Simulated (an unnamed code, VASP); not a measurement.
ZrZnN: VASP beside the unnamed code

File INCAR:

```
PREC     = Accurate       # precision mode
ENCUT    = 600            # plane-wave cutoff, eV
EDIFF    = 1E-6           # SCF threshold, eV
ISMEAR   = 0              # smearing method
SIGMA    = 0.1            # smearing width, eV
LREAL    = False          # projectors in reciprocal space
LASPH    = True           # aspherical terms in the spheres
NELM     = 100            # most SCF steps
ALGO     = Normal         # electronic algorithm
ISIF     = 3              # what is computed and relaxed
LWAVE    = False          # write WAVECAR
LCHARG   = False          # write CHGCAR
GGA      = PE             # functional
IBRION   = 2              # ionic algorithm
NSW      = 100            # ionic steps
EDIFFG   = -0.01          # ionic threshold
```

File KPOINTS:

```
Automatic mesh
0
Gamma
  18 18 8
```

The input POSCAR:

```
ZrZnN
1.0
    3.5599430192      0.0000000000      0.0000000000
   -1.7799715096      3.0830010907      0.0000000000
    0.0000000000      0.0000000000      5.9701118497
Zr Zn N
1 1 1
Direct
    0.3333333333      0.6666666667      0.5000000000
    0.3333333333      0.6666666667      0.0000000000
    0.0000000000      0.0000000000      0.5000000000
```

Input for the unnamed code:

```yaml
crystal:
  lattice:
    - [3.5599430192, 0.0, 0.0]
    - [-1.7799715096, 3.0830010907, 0.0]
    - [0.0, 0.0, 5.9701118497]
  atoms:
    - { symbol: Zr, position: [0.3333333333, 0.6666666667, 0.5] }
    - { symbol: Zn, position: [0.3333333333, 0.6666666667, 0.0] }
    - { symbol: "N", position: [0.0, 0.0, 0.5] }
basis:
  ecutwfc: 420
kpoints:
  mp_grid: { grid: [18, 18, 8] }
hamiltonian:
  xc: pbe
scf:
  occupations: { method: gaussian, width: 0.1 }
output:
  forces: true
  stress: true
  eigenvalues: true
  write_density: true
  write_potential: true
  elf: true
  volumetric_format: npy
relax:
  adjacent_minimum: "off"
  f_tol: 0.01
  max_steps: 80
  cell: { stress_tol: 0.05 }
```

Alike in both runs: task relaxation of cell and atoms; functional PBE; k mesh 18 × 18 × 8; occupations gaussian, width 0.1 eV; no spin polarisation.

|  | VASP | unnamed code |
| --- | --- | --- |
| version | VASP 6.6.1 | unnamed code |
| potentials or method | VASP PAW PBE potentials, release 64 (Zr_sv, Zn, N) | scalar-relativistic, plane waves, PAW |
| plane-wave cutoff (eV) | 600 | 420 |
| valence electrons in the cell | 29 | 29 |

```tsv
	VASP	unnamed code	unnamed code less VASP
gap on the k mesh at the Fermi level, each at its own relaxed structure (eV)	none	none	-
relaxed volume (Å³/atom)	21.62	21.62	-0.003
relaxed length of the cell vector where the two differ most in proportion (Å)	5.869	5.873	+0.0039
```

A gap of «none» marks a metal or a gap that the smearing closes.

Time and hardware:

- unnamed code: 170 s of wall time on 1 thread of an Arm Neoverse V1, started by `dft run input.yaml --threads 1 --pin off --max-ram 2560MiB --backend cpu --events-out ev --progress --plain --runs-dir out`.

Each time is that of a single run on a host shared with other jobs, which can slow it. The unnamed code's time covers its whole relaxation, of 5 steps. The unnamed code was a development build. These times show the scale of the cost.
